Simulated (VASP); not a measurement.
# Ti2Al6H in VASP: single point with PBE+D3(BJ)

Aim: the single point of Ti2Al6H with PBE+D3(BJ).

Program: VASP 6.6.1. These are calculated values, not measurements. Logs are shortened: lines on timing, memory, paths and dates and some standing lists are left out, and cuts for length are marked.

## 1. The cell of the first run

The cell holds a slab with vacuum, 9 atoms: a = 5.024 Å, b = 5.024 Å, c = 21.119 Å, α = 90.00°, β = 90.00°, γ = 64.55°.

## 2. Single point, PBE+D3(BJ)

Input file INCAR:

```
SYSTEM = Ti2Al6H
PREC = Accurate ; ENCUT = 520
EDIFF = 1E-7 ; ISMEAR = 0
SIGMA = 0.1 ; LREAL = .False.
LASPH = .True. ; NELM = 80
ALGO = Normal ; ISIF = 2
LWAVE = .False. ; LCHARG = .False.
LDIPOL = .True. ; IDIPOL = 3
DIPOL = 0.5 0.5 0.313 ; GGA = PE
IVDW = 12 ; NBANDS = 32
```

Input file KPOINTS:

```
Automatic mesh
0
Gamma
  6 6 1
  0 0 0
```

Input file POSCAR:

```
Ti2Al6H
1.0
    5.0241861184      0.0000000000      0.0000000000
    2.1588814492      4.5367033229      0.0000000000
    0.0000000000      0.0000000000     21.1187114590
Al Ti H
6 2 1
Direct
    0.5000000000      0.0000000000      0.1894054951
    0.0000000000      0.5000000000      0.1894054951
    0.0000000000      0.0000000000      0.2529248171
    0.0000000000      0.5000000000      0.3208670637
    0.5000000000      0.0000000000      0.3208670637
    0.5000000000      0.5000000000      0.3844321409
    0.5000000000      0.5000000000      0.2529248171
    0.0000000000      0.0000000000      0.3814982025
    1.0000000000      1.0000000000      0.5264862622
```

Potentials or basis: VASP PAW PBE potentials, release 64 (Al, Ti_sv, H).

Command:

```
> cat potpaw_PBE.64/Al/POTCAR potpaw_PBE.64/Ti_sv/POTCAR potpaw_PBE.64/H/POTCAR > POTCAR
> mpirun -np 1 vasp_std > vasp.out
```

OUTCAR:

```text
SYSTEM = Ti2Al6H
   PREC = Accurate
   ENCUT = 520
   EDIFF = 1E-7
   ISMEAR = 0
   LREAL = .False.
   LASPH = .True.
   NELM = 80
   ISIF = 2
   GGA = PE
   IVDW = 12
 IVDW          = 12

 ion  position               nearest neighbor table
   1  0.500  0.000  0.189-   2 2.68   2 2.68   5 2.78   7 2.85   7 2.85   3 2.85   3 2.85
   2  0.000  0.500  0.189-   1 2.68   1 2.68   4 2.78   3 2.85   3 2.85   7 2.85   7 2.85
   3  0.000  0.000  0.253-   7 2.68   7 2.68   8 2.72   2 2.85   2 2.85   1 2.85   1 2.85   4 2.89
                             4 2.89   5 2.89   5 2.89
   4  0.000  0.500  0.321-   5 2.68   5 2.68   2 2.78   8 2.82   8 2.82   6 2.85   6 2.85   3 2.89
                             3 2.89   7 2.89   7 2.89
   5  0.500  0.000  0.321-   4 2.68   4 2.68   1 2.78   8 2.82   8 2.82   6 2.85   6 2.85   7 2.89
                             7 2.89   3 2.89   3 2.89
   6  0.500  0.500  0.384-   8 2.68   8 2.68   7 2.78   5 2.85   5 2.85   4 2.85   4 2.85
   7  0.500  0.500  0.253-   3 2.68   3 2.68   6 2.78   1 2.85   1 2.85   2 2.85   2 2.85   5 2.89
                             5 2.89   4 2.89   4 2.89
   8  0.000  0.000  0.381-   6 2.68   6 2.68   3 2.72   4 2.82   4 2.82   5 2.82   5 2.82
   9  0.000  0.000  0.526-

  LATTYP: Found a base centered orthorhombic cell.
 ALAT       =     5.3657849274
 B/A-ratio  =     1.5833231878
 C/A-ratio  =     3.9358102765

  Lattice vectors:

 A1 = (  -2.1588814492,  -4.5367033229,   0.0000000000)
 A2 = (   5.0241861184,   0.0000000000,   0.0000000000)
 A3 = (   0.0000000000,   0.0000000000,  21.1187114590)

Analysis of symmetry for initial positions (statically):
=====================================================================
 Subroutine PRICEL returns:
 Original cell was already a primitive cell.

 Routine SETGRP: Setting up the symmetry group for a
 base centered orthorhombic supercell.

 Subroutine GETGRP returns: Found  4 space group operations
 (whereof  4 operations were pure point group operations)
 out of a pool of  8 trial point group operations.

The static configuration has the point symmetry C_2v.

Analysis of symmetry for dynamics (positions and initial velocities):
=====================================================================
 Subroutine PRICEL returns:
 Original cell was already a primitive cell.

 Routine SETGRP: Setting up the symmetry group for a
 base centered orthorhombic supercell.

 Subroutine GETGRP returns: Found  4 space group operations
 (whereof  4 operations were pure point group operations)
 out of a pool of  8 trial point group operations.

The dynamic configuration has the point symmetry C_2v.

 Subroutine INISYM returns: Found  4 space group operations
 (whereof  4 operations are pure point group operations),
 and found     1 'primitive' translations

----------------------------------------------------------------------------------------

                                     Primitive cell

  volume of cell :     481.3639

  direct lattice vectors                    reciprocal lattice vectors
     5.024186118  0.000000000  0.000000000     0.199037212 -0.094715858  0.000000000
     2.158881449  4.536703323  0.000000000     0.000000000  0.220424376  0.000000000
     0.000000000  0.000000000 21.118711459     0.000000000  0.000000000  0.047351374

  length of vectors
     5.024186118  5.024186118 21.118711459     0.220424376  0.220424376  0.047351374

  position of ions in fractional coordinates (direct lattice)
     0.500000000  0.000000000  0.189405495
     0.000000000  0.500000000  0.189405495
     0.000000000  0.000000000  0.252924817
     0.000000000  0.500000000  0.320867064
     0.500000000  0.000000000  0.320867064
     0.500000000  0.500000000  0.384432141
     0.500000000  0.500000000  0.252924817
     0.000000000  0.000000000  0.381498202
     0.000000000  0.000000000  0.526486262

  ion indices of the primitive-cell ions
   primitive index   ion index
                 1           1
                 2           2
                 3           3
                 4           4
                 5           5
                 6           6
                 7           7
                 8           8
                 9           9

----------------------------------------------------------------------------------------

 KPOINTS: Automatic mesh

Automatic generation of k-mesh.
 Grid dimensions read from file:
 generate k-points for:    6    6    1

 Generating k-lattice:

  Cartesian coordinates                     Fractional coordinates (reciprocal lattice)
     0.033172869 -0.015785976  0.000000000     0.166666667  0.000000000  0.000000000
     0.000000000  0.036737396  0.000000000     0.000000000  0.166666667  0.000000000
     0.000000000  0.000000000  0.047351374     0.000000000  0.000000000  1.000000000

  Length of vectors
     0.036737396  0.036737396  0.047351374

  Shift w.r.t. Gamma in fractional coordinates (k-lattice)
     0.000000000  0.000000000  0.000000000

 Subroutine IBZKPT returns following result:
 ===========================================

 Found     13 irreducible k-points:

 Following reciprocal coordinates:
            Coordinates               Weight
  0.000000  0.000000  0.000000      1.000000
  0.166667 -0.000000  0.000000      4.000000
  0.333333 -0.000000  0.000000      4.000000
  0.500000 -0.000000  0.000000      2.000000
  0.166667  0.166667  0.000000      2.000000
  0.333333  0.166667  0.000000      4.000000
  0.500000  0.166667  0.000000      4.000000
 -0.333333  0.166667  0.000000      4.000000
 -0.166667  0.166667  0.000000      2.000000
  0.333333  0.333333  0.000000      2.000000
  0.500000  0.333333  0.000000      4.000000
 -0.333333  0.333333  0.000000      2.000000
  0.500000  0.500000  0.000000      1.000000
   k-points           NKPTS =     13   k-points in BZ     NKDIM =     13   number of bands    NBANDS=     32
   number of dos      NEDOS =    301   number of ions     NIONS =      9
   total plane-waves  NPLWV = 256000
   dimension x,y,z NGX =    40 NGY =   40 NGZ =  160
   dimension x,y,z NGXF=    80 NGYF=   80 NGZF=  320
   ions per type =               6   2   1
   NGX,Y,Z   is equivalent  to a cutoff of  13.24, 13.24, 12.60 a.u.
   NGXF,Y,Z  is equivalent  to a cutoff of  26.47, 26.47, 25.19 a.u.
 SYSTEM =  Ti2Al6H
   PREC   = accura    normal or accurate (medium, high low for compatibility)
   ISTART =      0    job   : 0-new  1-cont  2-samecut
   ICHARG =      2    charge: 1-file 2-atom 10-const
   ISPIN  =      1    spin polarized calculation?
   LNONCOLLINEAR =      F non collinear calculations
   LSORBIT =      F    spin-orbit coupling
   LASPH  =      T    aspherical Exc in radial PAW
   ENCUT  =  520.0 eV  38.22 Ry    6.18 a.u.   9.34  9.34 39.27*2*pi/ulx,y,z
   NELM   =     80;   NELMIN=  2; NELMDL= -5     # of ELM steps
   EDIFF  = 0.1E-06   stopping-criterion for ELM
   LREAL  =      F    real-space projection
   EDIFFG = 0.1E-05   stopping-criterion for IOM
   NSW    =      0    number of steps for IOM
   IBRION =     -1    ionic relax: 0-MD 1-quasi-New 2-CG
   NFREE  =      0    steps in history (QN), initial steepest desc. (CG)
   ISIF   =      2    stress and relaxation
   ISYM   =      2    0-nonsym 1-usesym 2-fastsym
   POTIM  = 0.5000    time-step for ionic-motion
   TEBEG  =    0.0;   TEEND  =   0.0 temperature during run
   PSTRESS=    0.0 pullay stress
   NELECT =      43.0000    total number of electrons
   NUPDOWN=      -1.0000    fix difference up-down
   EMIN   =  10.00;   EMAX   =-10.00  energy-range for DOS
   EFERMI =   0.00;   METHOD = LEGACY
   ISMEAR =     0;   SIGMA  =   0.10  broadening in eV -4-tet -1-fermi 0-gaus
   EFERMI_NEDOS =   21; number of points for ismear=-14 and -15
   IALGO  =     38    algorithm
   IMIX   =      4    mixing-type and parameters
     AMIX     =   0.40;   BMIX     =  1.00
     AMIX_MAG =   1.60;   BMIX_MAG =  1.00
  volume/ion in A,a.u.               =      53.48       360.93
  Fermi-wavevector in a.u.,A,eV,Ry     =   0.731824  1.382946  7.286817  0.535566
  Thomas-Fermi vector in A             =   1.824136
   LORBIT       =      0    0 simple, 1 ext, 2 COOP (PROOUT), +10 PAW based schemes
   GGA     = PE    functional components
   LHFCALC =     F    Hartree Fock is set to
   AEXX    =    0.0000 exact exchange contribution
   IVDW    =    12    specifies the selected vdW correction
   LEPSILON=     F    determine dielectric tensor
   LRPA    =     F    only Hartree local field effects (RPA)
 non-spin polarized calculation
 Gauss-broadening in eV      SIGMA  =   0.10
  energy-cutoff  :      520.00
  volume of cell :      481.36
 maximum number of plane-waves:     13000
 NGX is ok and might be reduce to    40

 dipolmoment           0.000000      0.000000     -0.108320 electrons x Angstroem

 number of electron      43.0000002 magnetization

 dipolmoment           0.000000      0.000000      0.308550 electrons x Angstroem

 Free energy of the ion-electron system (eV)
  ---------------------------------------------------
  ext. energy  EPLUGINS =         0.00000000
  ---------------------------------------------------
  free energy    TOTEN  =       -37.25639721 eV

  energy without entropy =      -37.22081965  energy(sigma->0) =      -37.23860843

 E-fermi :  -1.6528     XC(G=0):  -4.0799

 val. band max:       -1.6965607068   @ k =   0.5000  -0.0000   0.0000
 cond. band min:      -1.6437327232   @ k =  -0.1667   0.1667   0.0000
 fundamental gap:      0.0528279836
 Fermi energy:        -1.6528159280

 k-point     1 :       0.0000    0.0000    0.0000
  band No.  band energies     occupation
      1     -58.5583      2.00000
      2     -58.2294      2.00000
      3     -34.8897      2.00000
      4     -34.8748      2.00000
      5     -34.7106      2.00000
      6     -34.6188      2.00000
[... 24 lines left out ...]
     31       0.9950      0.00000
     32       1.2173      0.00000

 k-point     2 :       0.1667   -0.0000    0.0000
  band No.  band energies     occupation
      1     -58.5583      2.00000
      2     -58.2294      2.00000
      3     -34.8898      2.00000
      4     -34.8747      2.00000
      5     -34.7110      2.00000
      6     -34.6187      2.00000
[... 24 lines left out ...]
     31       1.3976      0.00000
     32       1.4812      0.00000

 k-point     3 :       0.3333   -0.0000    0.0000
  band No.  band energies     occupation
      1     -58.5583      2.00000
      2     -58.2294      2.00000
      3     -34.8900      2.00000
      4     -34.8747      2.00000
      5     -34.7118      2.00000
      6     -34.6184      2.00000
[... 24 lines left out ...]
     31       1.5173      0.00000
     32       1.6496      0.00000

 k-point     4 :       0.5000   -0.0000    0.0000
  band No.  band energies     occupation
      1     -58.5583      2.00000
      2     -58.2294      2.00000
      3     -34.8902      2.00000
      4     -34.8746      2.00000
      5     -34.7122      2.00000
      6     -34.6182      2.00000
[... 269 lines left out ...]
     31       1.4613      0.00000
     32       1.7311      0.00000

 k-point    12 :      -0.3333    0.3333    0.0000
  band No.  band energies     occupation
      1     -58.5583      2.00000
      2     -58.2294      2.00000
      3     -34.8904      2.00000
      4     -34.8746      2.00000
      5     -34.7120      2.00000
      6     -34.6183      2.00000
[... 24 lines left out ...]
     31       1.3115      0.00000
     32       1.9114      0.00000

 k-point    13 :       0.5000    0.5000    0.0000
  band No.  band energies     occupation
      1     -58.5583      2.00000
      2     -58.2294      2.00000
      3     -34.8907      2.00000
      4     -34.8746      2.00000
      5     -34.7110      2.00000
      6     -34.6186      2.00000
[... 24 lines left out ...]
     31       1.7192      0.00000
     32       1.7325      0.00000

------------------------ aborting loop because EDIFF is reached ----------------------------------------

 vacuum level on the upper side and lower side of the slab       (xc-potential included)         1.164        -1.233

 Edisp (eV)   -2.02450

 E8    (eV) :    -0.9640

  FORCE on cell =-STRESS in cart. coord.  units (eV):
  Direction    XX          YY          ZZ          XY          YZ          ZX
  --------------------------------------------------------------------------------------
  -------------------------------------------------------------------------------------
  Total      -4.27952    -2.51753    -4.95179    -1.85134     0.00000     0.00000
  in kB     -14.24401    -8.37938   -16.48158    -6.16201     0.00000     0.00000
  external pressure =      -13.03 kB  Pullay stress =        0.00 kB

 VOLUME and BASIS-vectors are now :
 -----------------------------------------------------------------------------
  energy-cutoff  :      520.00
  volume of cell :      481.36
      direct lattice vectors                 reciprocal lattice vectors
     5.024186118  0.000000000  0.000000000     0.199037212 -0.094715858  0.000000000
     2.158881449  4.536703323  0.000000000     0.000000000  0.220424376  0.000000000
     0.000000000  0.000000000 21.118711459     0.000000000  0.000000000  0.047351374

 POSITION                                       TOTAL-FORCE (eV/Angst)
 -----------------------------------------------------------------------------------
      2.51209      0.00000      4.00000         0.000000      0.000000      0.506880
      1.07944      2.26835      4.00000         0.000000      0.000000      0.506880
      0.00000      0.00000      5.34145        -0.000000      0.000000     -0.514334
      1.07944      2.26835      6.77630        -0.000000      0.000000     -0.042167
      2.51209      0.00000      6.77630         0.000000      0.000000     -0.042167
      3.59153      2.26835      8.11871         0.000000      0.000000      0.237104
      3.59153      2.26835      5.34145         0.000000      0.000000     -0.574804
      0.00000      0.00000      8.05675         0.000000      0.000000      1.194378
      0.00000      0.00000     11.11871         0.000000      0.000000     -1.271770
 -----------------------------------------------------------------------------------
    total drift:                                0.000000      0.000000     -0.000070

  FREE ENERGIE OF THE ION-ELECTRON SYSTEM (eV)
  ---------------------------------------------------
  free  energy   TOTEN  =       -39.2808983377 eV

  energy  without entropy=      -39.2453207737  energy(sigma->0) =      -39.26310956

 vacuum level on the upper side and lower side of the slab         4.960         2.507
```

Run time: 7.6 min. Hardware: 1 thread of AMD EPYC 7R13 (Zen 3), shared host; peak memory 0.6 GiB.

Results:

```
Free energy                : -39.2809 eV
Largest force              : 1.272 eV/Å
Band gap on the k mesh     : zero (an odd number of electrons rules out a gap without spin polarisation)
Dispersion energy per atom : -0.225 eV
```

Forces on the atoms (eV/Å):
```
Al   0.000  0.000  0.507
Al   0.000  0.000  0.507
Al   0.000  0.000 -0.514
Al   0.000  0.000 -0.042
Al   0.000  0.000 -0.042
Al   0.000  0.000  0.237
Ti   0.000  0.000 -0.575
Ti   0.000  0.000  1.194
H    0.000  0.000 -1.272
```

The gap in the log of VASP goes by the Fermi energy; the results here count the filled bands.